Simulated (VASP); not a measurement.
A run of VASP 6.6.1 is set up as follows.

INCAR

```
SYSTEM = Yb2S3
ALGO = Normal
EDIFF = 1E-6
ENCUT = 520
GGA = PE
ISIF = 2
ISMEAR = 0
ISPIN = 2
LASPH = .True.
LCHARG = .False.
LDAU = .True.
LDAUJ = 0 0
LDAUL = 3 -1
LDAUPRINT = 1
LDAUTYPE = 2
LDAUU = 5 0
LMAXMIX = 6
LORBIT = 11
LREAL = .False.
LWAVE = .False.
MAGMOM = 1 1 0 0 0
NBANDS = 45
NELM = 150
PREC = Accurate
SIGMA = 0.01
```

File KPOINTS:

```
k-points
0
Gamma
  1 1 1
  0 0 0
```

The input POSCAR:

```
Yb2S3
1.0
   11.9900000000      0.0000000000      0.0000000000
    0.0000000000     10.5000000000      0.0000000000
    0.0000000000      0.0000000000     14.3200000000
Yb S
2 3
Direct
    0.5451292700      0.4741390500      0.6605523700
    0.5451292700      0.4741390500      0.3391731800
    0.6248657200      0.4285714300      0.4998624300
    0.3753127600      0.5711857100      0.6854790500
    0.3753127600      0.5711857100      0.3142458100
```

Potentials or basis: VASP PAW PBE potentials, release 64 (Yb, S).

The run is started by

```sh
$ cat potpaw_PBE.64/Yb/POTCAR potpaw_PBE.64/S/POTCAR > POTCAR
$ mpirun -np 1 vasp_gam > vasp.out
```

(1) What does it give for the net moment?

(2) What does it give for the site moments?

(3) Predict the gap between the frontier levels.

(4) Estimate the largest force.

Results:

(1) 2.00 μB per cell.

(2) Yb +0.40; S +0.06, +0.29 (each value once) μB.

(3) 0.33 eV.

(4) 1.552 eV/Å.

Caveat: spin-orbit coupling is left out, which moves the levels of the heavy elements.

Run time: the PBE+U single point behind this (5 atoms in its input) took 15 min (wall time) on one MPI rank of Intel Xeon Platinum 8375C (Ice Lake). The host was shared with other jobs.
